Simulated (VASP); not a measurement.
# Mo (Im-3m) in VASP: elastic constants with PBEsol

Aim: the elastic constants of Mo with PBEsol.

Program: VASP 6.6.1. These are calculated values, not measurements. Logs are shortened: lines on timing, memory, paths and dates and some standing lists are left out, and cuts for length are marked.

**1. The cell of the first run**

The structure is cubic, space group Im-3m (No. 229). Conventional cell: a = 3.095 Å, b = 3.095 Å, c = 3.095 Å, α = 90.00°, β = 90.00°, γ = 90.00°. Within 3.5 Å of Mo (site symmetry m-3m) lie 14 Mo at 2.68 to 3.09 Å.

**2. Elastic constants, PBEsol**

File INCAR:

```
SYSTEM = Mo
PREC = Accurate ; ENCUT = 600
EDIFF = 1E-8 ; ISMEAR = -1
SIGMA = 0.05 ; LREAL = .False.
LASPH = .True. ; NELM = 60
ALGO = Normal ; ISIF = 3
LWAVE = .False. ; LCHARG = .True.
GGA = PS ; IBRION = 6
NFREE = 2 ; POTIM = 0.015
NSW = 1
```

File KPOINTS:

```
regular mesh
0
Gamma
  22 22 22
  0 0 0
```

File POSCAR:

```
Mo
1.0
   -1.5473799869      1.5473799869      1.5473799869
    1.5473799869     -1.5473799869      1.5473799869
    1.5473799869      1.5473799869     -1.5473799869
Mo
1
Direct
    0.0000000000      0.0000000000      0.0000000000
```

Potentials or basis: VASP PAW PBE potentials, release 64 (Mo_sv).

The run is started by

```console
cat potpaw_PBE.64/Mo_sv/POTCAR > POTCAR
mpirun -np 1 vasp_std > vasp.out
```

OUTCAR:

```text
SYSTEM = Mo
   PREC = Accurate
   ENCUT = 600
   EDIFF = 1E-8
   ISMEAR = -1
   LREAL = .False.
   LASPH = .True.
   NELM = 60
   ISIF = 3
   GGA = PS
   IBRION = 6
   NFREE = 2
   POTIM = 0.015
   NSW = 1

 ion  position               nearest neighbor table
   1  0.000  0.000  0.000-

  LATTYP: Found a body centered cubic cell.
 ALAT       =     3.0947599738

  Lattice vectors:

 A1 = (  -1.5473799869,   1.5473799869,   1.5473799869)
 A2 = (   1.5473799869,  -1.5473799869,   1.5473799869)
 A3 = (   1.5473799869,   1.5473799869,  -1.5473799869)

Analysis of symmetry for initial positions (statically):
=====================================================================
 Subroutine PRICEL returns:
 Original cell was already a primitive cell.

 Routine SETGRP: Setting up the symmetry group for a
 body centered cubic supercell.

 Subroutine GETGRP returns: Found 48 space group operations
 (whereof 48 operations were pure point group operations)
 out of a pool of 48 trial point group operations.

The static configuration has the point symmetry O_h .

Analysis of symmetry for dynamics (positions and initial velocities):
=====================================================================
 Subroutine PRICEL returns:
 Original cell was already a primitive cell.

 Routine SETGRP: Setting up the symmetry group for a
 body centered cubic supercell.

 Subroutine GETGRP returns: Found 48 space group operations
 (whereof 48 operations were pure point group operations)
 out of a pool of 48 trial point group operations.

The dynamic configuration has the point symmetry O_h .

 Subroutine INISYM returns: Found 48 space group operations
 (whereof 48 operations are pure point group operations),
 and found     1 'primitive' translations

----------------------------------------------------------------------------------------

                                     Primitive cell

  volume of cell :      14.8201

  direct lattice vectors                    reciprocal lattice vectors
    -1.547379987  1.547379987  1.547379987     0.000000000  0.323126836  0.323126836
     1.547379987 -1.547379987  1.547379987     0.323126836  0.000000000  0.323126836
     1.547379987  1.547379987 -1.547379987     0.323126836  0.323126836  0.000000000

  length of vectors
     2.680140756  2.680140756  2.680140756     0.456970355  0.456970355  0.456970355

  position of ions in fractional coordinates (direct lattice)
     0.000000000  0.000000000  0.000000000

  ion indices of the primitive-cell ions
   primitive index   ion index
                 1           1

----------------------------------------------------------------------------------------

 KPOINTS: regular mesh

Automatic generation of k-mesh.
 Grid dimensions read from file:
 generate k-points for:   22   22   22

 Generating k-lattice:

  Cartesian coordinates                     Fractional coordinates (reciprocal lattice)
     0.000000000  0.014687583  0.014687583     0.045454545  0.000000000  0.000000000
     0.014687583  0.000000000  0.014687583     0.000000000  0.045454545  0.000000000
[... 100 lines left out ...]

 Free energy of the ion-electron system (eV)
  ---------------------------------------------------
  ext. energy  EPLUGINS =         0.00000000
  ---------------------------------------------------
  free energy    TOTEN  =       -11.76219487 eV

  energy without entropy =      -11.75685667  energy(sigma->0) =      -11.75952577

------------------------ aborting loop because EDIFF is reached ----------------------------------------

  FORCE on cell =-STRESS in cart. coord.  units (eV):
  Direction    XX          YY          ZZ          XY          YZ          ZX
  --------------------------------------------------------------------------------------
  -------------------------------------------------------------------------------------
  Total        0.9745300      0.9745300      0.9745300     -0.0000000     -0.0000000      0.0000000
  in kB      105.3549283    105.3549283    105.3549283     -0.0000000     -0.0000000      0.0000000
  external PRESSURE =     105.3549283 kB  Pullay stress =       0.0000000 kB
[... 86 lines left out ...]
  FREE ENERGIE OF THE ION-ELECTRON SYSTEM (eV)
  ---------------------------------------------------
  free  energy   TOTEN  =       -11.7416806283 eV

  energy  without entropy=      -11.7365968612  energy(sigma->0) =      -11.73913874

[... ionic steps 4 to 12 ...]

--------------------------------------- Ionic step       13  -------------------------------------------

 number of electron      13.9999999 magnetization

------------------------ aborting loop because EDIFF is reached ----------------------------------------
[... 65 lines left out ...]
--------------------------------------- Ionic step       15  -------------------------------------------

 number of electron      13.9999999 magnetization

 Free energy of the ion-electron system (eV)
  ---------------------------------------------------
  ext. energy  EPLUGINS =         0.00000000
  ---------------------------------------------------
  free energy    TOTEN  =       -11.76219567 eV

  energy without entropy =      -11.75685747  energy(sigma->0) =      -11.75952657

 E-fermi :  13.3279     XC(G=0): -13.8314

 val. band max:       13.3234139527   @ k =  -0.2273   0.2727   0.0909
 cond. band min:      13.3308009192   @ k =  -0.3182   0.3636   0.2727
 fundamental gap:      0.0073869665
 Fermi energy:        13.3279444242

 k-point     1 :       0.0000    0.0000    0.0000
  band No.  band energies     occupation
      1     -47.8611      2.00000
      2     -21.0142      2.00000
      3     -21.0142      2.00000
      4     -21.0142      2.00000
      5       5.8883      2.00000
      6      11.8692      2.00000
      7      11.8692      2.00000
      8      11.8692      2.00000
      9      15.0876      0.00000
     10      15.0876      0.00000
     11      28.2221      0.00000
[... 309 lines left out ...]
 k-point    24 :       0.1364    0.0909   -0.0000
  band No.  band energies     occupation
      1     -47.7507      2.00000
      2     -21.6014      2.00000
      3     -21.1675      2.00000
      4     -21.0610      2.00000
      5       7.4746      2.00000
      6      11.1246      2.00000
      7      11.3385      2.00000
      8      13.6998      0.00118
      9      14.2265      0.00000
     10      15.3264      0.00000
     11      29.2944      0.00000

 [... further k-points ...]

------------------------ aborting loop because EDIFF is reached ----------------------------------------

  FORCE on cell =-STRESS in cart. coord.  units (eV):
  Direction    XX          YY          ZZ          XY          YZ          ZX
  --------------------------------------------------------------------------------------
  -------------------------------------------------------------------------------------
  Total        0.9745046      0.9745046      0.9745046     -0.0000000     -0.0000000     -0.0000000
  in kB      105.3521893    105.3521893    105.3521893     -0.0000000     -0.0000000     -0.0000000
  external PRESSURE =     105.3521893 kB  Pullay stress =       0.0000000 kB
[... 16 lines left out ...]
  FREE ENERGIE OF THE ION-ELECTRON SYSTEM (eV)
  ---------------------------------------------------
  free  energy   TOTEN  =       -11.7621956737 eV

  energy  without entropy=      -11.7568574694  energy(sigma->0) =      -11.75952657

 INTERNAL STRAIN TENSORS FROM STRAINED CELLS
 ============================================

 INTERNAL STRAIN TENSOR FOR ION    1 for displacements in x,y,z  (eV/Angst):
          X           Y           Z          XY          YZ          ZX
  --------------------------------------------------------------------------------
  x    -0.00000    -0.00000     0.00000     0.00000     0.00000    -0.00000
  y     0.00000     0.00000     0.00000    -0.00000     0.00000    -0.00000
  z     0.00000    -0.00000    -0.00000     0.00000     0.00000     0.00000

 INTERNAL STRAIN TENSORS FROM DISPLACED ATOMS
 ============================================

 INTERNAL STRAIN TENSOR FOR ION    1 for displacements in x,y,z  (eV/Angst):
          X           Y           Z          XY          YZ          ZX
  --------------------------------------------------------------------------------
  x     0.00000     0.00000     0.00000     0.00000     0.00000     0.00000
  y     0.00000     0.00000     0.00000     0.00000     0.00000     0.00000
  z     0.00000     0.00000     0.00000     0.00000     0.00000     0.00000

 Eigenvectors and eigenvalues of the dynamical matrix
 ----------------------------------------------------

   1 f/i=    0.000000 THz     0.000000 2PiTHz    0.000000 cm-1     0.000000 meV
             X         Y         Z           dx          dy          dz
      0.000000  0.000000  0.000000     0.764911   -0.644136    0.000000

   2 f/i=    0.000000 THz     0.000000 2PiTHz    0.000000 cm-1     0.000000 meV
             X         Y         Z           dx          dy          dz
      0.000000  0.000000  0.000000    -0.644136   -0.764911    0.000000

   3 f/i=    0.000000 THz     0.000000 2PiTHz    0.000000 cm-1     0.000000 meV
             X         Y         Z           dx          dy          dz
      0.000000  0.000000  0.000000     0.000000    0.000000    1.000000

--------------------------------------------------------------------------------------------------------

 ELASTIC MODULI CONTR FROM IONIC RELAXATION (kBar)
 Direction    XX          YY          ZZ          XY          YZ          ZX
 --------------------------------------------------------------------------------
 XX           0.0000      0.0000      0.0000      0.0000      0.0000      0.0000
 YY           0.0000      0.0000      0.0000      0.0000      0.0000      0.0000
 ZZ           0.0000      0.0000      0.0000      0.0000      0.0000      0.0000
 XY           0.0000      0.0000      0.0000      0.0000      0.0000      0.0000
 YZ           0.0000      0.0000      0.0000      0.0000      0.0000      0.0000
 ZX           0.0000      0.0000      0.0000      0.0000      0.0000      0.0000
 --------------------------------------------------------------------------------

 TOTAL ELASTIC MODULI (kBar)
 Direction    XX          YY          ZZ          XY          YZ          ZX
 --------------------------------------------------------------------------------
 XX        5391.3150   1985.7704   1985.7704     -0.0000     -0.0000     -0.0000
 YY        1985.7704   5391.3150   1985.7704     -0.0000     -0.0000     -0.0000
 ZZ        1985.7704   1985.7704   5391.3150     -0.0000      0.0000      0.0000
 XY          -0.0000     -0.0000     -0.0000   1199.3605      0.0000      0.0000
 YZ          -0.0000     -0.0000      0.0000      0.0000   1199.3605      0.0000
 ZX          -0.0000     -0.0000      0.0000      0.0000      0.0000   1199.3605
 --------------------------------------------------------------------------------
```

Wall time 23 min (1 thread of AMD EPYC 9R45 (Zen 5), shared host); peak memory 0.98 GiB.

Results:

| Quantity | Value |
| --- | --- |
| Elastic constants C11, C12, C44 | 550, 209, 120 GPa |
| Voigt bulk modulus | 323 GPa |

Elastic tensor in Voigt notation (GPa, in the Cartesian axes of the cell as first typed):
```
550 209 209   0   0   0
209 550 209   0   0   0
209 209 550   0   0   0
  0   0   0 120   0   0
  0   0   0   0 120   0
  0   0   0   0   0 120
```

Clamped-ion elastic tensor (GPa):
```
550 209 209   0   0   0
209 550 209   0   0   0
209 209 550   0   0   0
  0   0   0 120   0   0
  0   0   0   0 120   0
  0   0   0   0   0 120
```

On the elastic constants: the cell is under a pressure of 10.5 GPa, the mean of the first three numbers on OUTCAR's first "in kB" line. By the convention of its IBRION = 6 tables, VASP leaves the pressure out of the nine constants of the upper-left block (C11, C12, …, C33). The slopes of stress against strain, which give the moduli and decide stability, include it. So 10.5 GPa was added to those nine, and the others, such as C44, are unchanged. That makes C11 550 GPa in place of 539, and the Voigt bulk modulus 323 GPa in place of 312. The table in the OUTCAR excerpt is as VASP printed it.

Caveat: the cell is under stress, which shifts elastic constants; the PAW data sets were made with another functional, which shifts forces and pressure a little.
